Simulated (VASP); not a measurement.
# H2CSO in VASP: a series of runs, part 2 of 2

VASP 6.6.1.

## Step 4: Single point, PBEsol

The input, INCAR:

```
PREC = Accurate ; ENCUT = 1000
EDIFF = 1E-6 ; ISMEAR = -1
SIGMA = 0.02 ; LREAL = Auto
LASPH = True ; NELM = 120
ALGO = Normal ; ISIF = 2
LWAVE = False ; LCHARG = True
GGA = PS ; LELF = True
LVHAR = True ; NBANDS = 63
GGA_COMPAT = False
```

The input, KPOINTS:

```
regular mesh
0
Gamma
  1 1 1
```

The input, POSCAR:

```
H2CSO
1.0
    7.9817290000      0.0000000000      0.0000000000
    0.0000000000      7.9817290000      0.0000000000
    0.0000000000      0.0000000000      7.9817290000
O C S H
5 5 5 10
Direct
    0.8189203116      0.2235856417      0.1354217864
    0.5290833603      0.0240298812      0.6440960348
    0.3340003150      0.6837240402      0.3872970380
   -0.0076549830      0.2447214131      0.6685393603
    0.2493695288      1.0791145628      0.8401437834
    0.8442030543      0.3553490729      0.1904224010
    0.5592397336      0.1617318754      0.5992185402
    0.3937492741      0.7603615708      0.2790372863
    0.0709620685      0.3540210398      0.7228133153
    0.1454196202      0.9831704384      0.8077698454
    0.9038267273      0.5298225485      0.2594550629
    0.5961866157      0.3476314468      0.5433910372
    0.4680940683      0.8681577638      0.1331165215
    0.1667307923      0.5088747062      0.8049007928
   -0.0022175646      0.8521211382      0.7936375690
   -0.0770008603      0.9079736984      0.4574823325
   -0.0469823017      0.8612419690      0.3747433670
    0.1899964281      0.2440699252      0.1569960594
    0.2434184373      0.1585370789      0.1736716443
    0.4172654822      0.4686453273      0.1131960256
    0.3443364213      0.4756362938      0.0493126239
    0.6598445024      0.7696703308      0.5498307447
    0.6765576732      0.7369080058      0.6422543286
    0.6192893795      0.6039418276      0.8687716659
    0.6342610730      0.5216163064      0.9159043110
```

Potentials or basis: VASP PAW PBE potentials, release 64 (O_h, C_h, S, H_h).

Started as:

```sh
cat potpaw_PBE.64/O_h/POTCAR potpaw_PBE.64/C_h/POTCAR potpaw_PBE.64/S/POTCAR potpaw_PBE.64/H_h/POTCAR > POTCAR
mpirun -np 1 vasp_gam > vasp.out
```

OUTCAR:

```text
PREC = Accurate
   ENCUT = 1000
   EDIFF = 1E-6
   ISMEAR = -1
   LREAL = Auto
   LASPH = True
   NELM = 120
   ISIF = 2
   GGA = PS

 ion  position               nearest neighbor table
   1  0.819  0.224  0.135-   6 1.16
   2  0.529  0.024  0.644-   7 1.18
   3  0.334  0.684  0.387-   8 1.16
   4  0.992  0.245  0.669-   9 1.16
   5  0.249  0.079  0.840-  10 1.16
   6  0.844  0.355  0.190-   1 1.16  11 1.57
   7  0.559  0.162  0.599-   2 1.18  12 1.58
   8  0.394  0.760  0.279-   3 1.16  13 1.56
   9  0.071  0.354  0.723-   4 1.16  14 1.59
  10  0.145  0.983  0.808-   5 1.16  15 1.58
  11  0.904  0.530  0.259-   6 1.57
  12  0.596  0.348  0.543-   7 1.58
  13  0.468  0.868  0.133-   8 1.56
  14  0.167  0.509  0.805-   9 1.59
  15  0.998  0.852  0.794-  10 1.58
  16  0.923  0.908  0.457-  17 0.80
  17  0.953  0.861  0.375-  16 0.80
  18  0.190  0.244  0.157-  19 0.82
  19  0.243  0.159  0.174-  18 0.82
  20  0.417  0.469  0.113-  21 0.78
  21  0.344  0.476  0.049-  20 0.78
  22  0.660  0.770  0.550-  23 0.79
  23  0.677  0.737  0.642-  22 0.79
  24  0.619  0.604  0.869-  25 0.77
  25  0.634  0.522  0.916-  24 0.77

  LATTYP: Found a simple cubic cell.
 ALAT       =     7.9817290000

  Lattice vectors:

 A1 = (   7.9817290000,   0.0000000000,   0.0000000000)
 A2 = (   0.0000000000,   7.9817290000,   0.0000000000)
 A3 = (   0.0000000000,   0.0000000000,   7.9817290000)

Analysis of symmetry for initial positions (statically):
=====================================================================
 Subroutine PRICEL returns:
 Original cell was already a primitive cell.

 Routine SETGRP: Setting up the symmetry group for a
 simple cubic supercell.

[... 158 lines left out ...]
   IMIX   =      4    mixing-type and parameters
     AMIX     =   0.40;   BMIX     =  1.00
     AMIX_MAG =   1.60;   BMIX_MAG =  1.00
  volume/ion in A,a.u.               =      20.34       137.26
  Fermi-wavevector in a.u.,A,eV,Ry     =   0.919162  1.736964 11.495000  0.844859
  Thomas-Fermi vector in A             =   2.044325
   LORBIT       =      0    0 simple, 1 ext, 2 COOP (PROOUT), +10 PAW based schemes
   GGA     = PS    functional components
   LHFCALC =     F    Hartree Fock is set to
   AEXX    =    0.0000 exact exchange contribution
   IVDW    =     0    specifies the selected vdW correction
   LEPSILON=     F    determine dielectric tensor
   LRPA    =     F    only Hartree local field effects (RPA)
 non-spin polarized calculation
  energy-cutoff  :     1000.00
  volume of cell :      508.50
 maximum number of plane-waves:     18189
 NGX is ok and might be reduce to    84
   NGX = 41   NGY = 41   NGZ = 41

 number of electron      89.9999996 magnetization

 Free energy of the ion-electron system (eV)
  ---------------------------------------------------
  ext. energy  EPLUGINS =         0.00000000
  ---------------------------------------------------
  free energy    TOTEN  =      -134.99585701 eV

  energy without entropy =     -134.99585701  energy(sigma->0) =     -134.99585701

 E-fermi :  -2.4745     XC(G=0):  -6.3092

 val. band max:       -3.0189157626   @ k =   0.0000   0.0000   0.0000
 cond. band min:       1.5703701220   @ k =   0.0000   0.0000   0.0000
 fundamental gap:      4.5892858846
 Fermi energy:        -2.4745298979

 k-point     1 :       0.0000    0.0000    0.0000
  band No.  band energies     occupation
      1     -24.8110      2.00000
      2     -24.7557      2.00000
      3     -24.6410      2.00000
      4     -24.5929      2.00000
      5     -24.2435      2.00000
      6     -16.5740      2.00000
[... 49 lines left out ...]
     56       3.0721      0.00000
     57       3.5008      0.00000
 [bands above 57 left out]

------------------------ aborting loop because EDIFF is reached ----------------------------------------

  FORCE on cell =-STRESS in cart. coord.  units (eV):
  Direction    XX          YY          ZZ          XY          YZ          ZX
  --------------------------------------------------------------------------------------
  -------------------------------------------------------------------------------------
  Total        0.1570708     -2.5854847     -0.7884489     -0.9799501      0.6409680     -0.1317234
  in kB        0.4948973     -8.1463230     -2.4842378     -3.0876183      2.0195564     -0.4150331
  external PRESSURE =      -3.3785545 kB  Pullay stress =       0.0000000 kB

 VOLUME and BASIS-vectors are now :
 -----------------------------------------------------------------------------
  energy-cutoff  :     1000.00
  volume of cell :      508.50
      direct lattice vectors                 reciprocal lattice vectors
     7.981729000  0.000000000  0.000000000     0.125286138  0.000000000  0.000000000
     0.000000000  7.981729000  0.000000000     0.000000000  0.125286138  0.000000000
     0.000000000  0.000000000  7.981729000     0.000000000  0.000000000  0.125286138

 POSITION                                       TOTAL-FORCE (eV/Angst)
 -----------------------------------------------------------------------------------
      6.53640      1.78460      1.08090        -0.595521     -0.745979     -0.278668
      4.22300      0.19180      5.14100         0.333561      1.298274     -0.536208
      2.66590      5.45730      3.09130        -0.120007     -0.348660      0.413212
      7.92063      1.95330      5.33610        -0.564139     -0.508212     -0.543203
      1.99040      0.63147      6.70580         0.865489      0.549124     -0.197021
      6.73820      2.83630      1.51990         1.050447      1.079854      0.359229
[... 17 lines left out ...]
      4.94300      4.82050      6.93430         0.070303     -0.187728      0.111512
      5.06250      4.16340      7.31050        -0.003645      0.207578     -0.155623
 -----------------------------------------------------------------------------------
    total drift:                               -0.011954     -0.006792      0.022594

  FREE ENERGIE OF THE ION-ELECTRON SYSTEM (eV)
  ---------------------------------------------------
  free  energy   TOTEN  =      -134.9958570133 eV

  energy  without entropy=     -134.9958570133  energy(sigma->0) =     -134.99585701
```

Wall time 4.8 min (1 thread of AMD EPYC 7R43 (Zen 3), shared host); peak memory 1 GiB.

Results:

- Free energy: -134.9959 eV
- Pressure: -0.3 GPa
- Largest force: 2.419 eV/Å

Forces on the atoms (eV/Å):
```
O   -0.596 -0.746 -0.279
O    0.334  1.298 -0.536
O   -0.120 -0.349  0.413
O   -0.564 -0.508 -0.543
O    0.865  0.549 -0.197
C    1.050  1.080  0.359
C   -0.140 -0.184  0.215
C    0.150  0.620 -0.622
C    1.058  1.812  1.203
C   -1.647 -1.110  0.573
S   -0.449 -0.362 -0.128
S   -0.256 -0.963  0.280
S   -0.005 -0.176  0.282
S   -0.711 -1.387 -0.799
S    0.791  0.688 -0.274
H    0.350 -0.493 -0.868
H   -0.315  0.554  0.764
H    0.806 -1.339  0.311
H   -0.873  1.299 -0.228
H   -0.332  0.011 -0.245
H    0.440 -0.085  0.406
H    0.244 -0.457  0.976
H   -0.147  0.230 -1.022
H    0.070 -0.188  0.112
H   -0.004  0.208 -0.156
```

Stress tensor (GPa, compression positive):
```
 0.05 -0.31 -0.04
-0.31 -0.81  0.20
-0.04  0.20 -0.25
```

Caveat: the k points lie up to 0.79 Å⁻¹ apart; the PAW data sets were made with another functional, which shifts forces and pressure a little.

## Step 5: Overview

```tsv
cell	pressure (GPa)	largest force (eV/Å)
as given, atomic positions A	1.5	4.57
as given, atomic positions B	-0.2	0.41
as given, atomic positions C	-0.3	2.42
```

Alike in all rows: task single point; level PBEsol; potentials or basis VASP PAW PBE potentials, release 64 (O_h, C_h, S, H_h); no spin polarisation; k mesh 1 × 1 × 1; cutoff (eV) 1000; smearing fermi-dirac 0.02 eV.

Caveats: all runs use coarse meshes; the PAW data sets were made with another functional, which shifts forces and pressure a little.

Absolute energies hang on the potentials; compare differences alone.
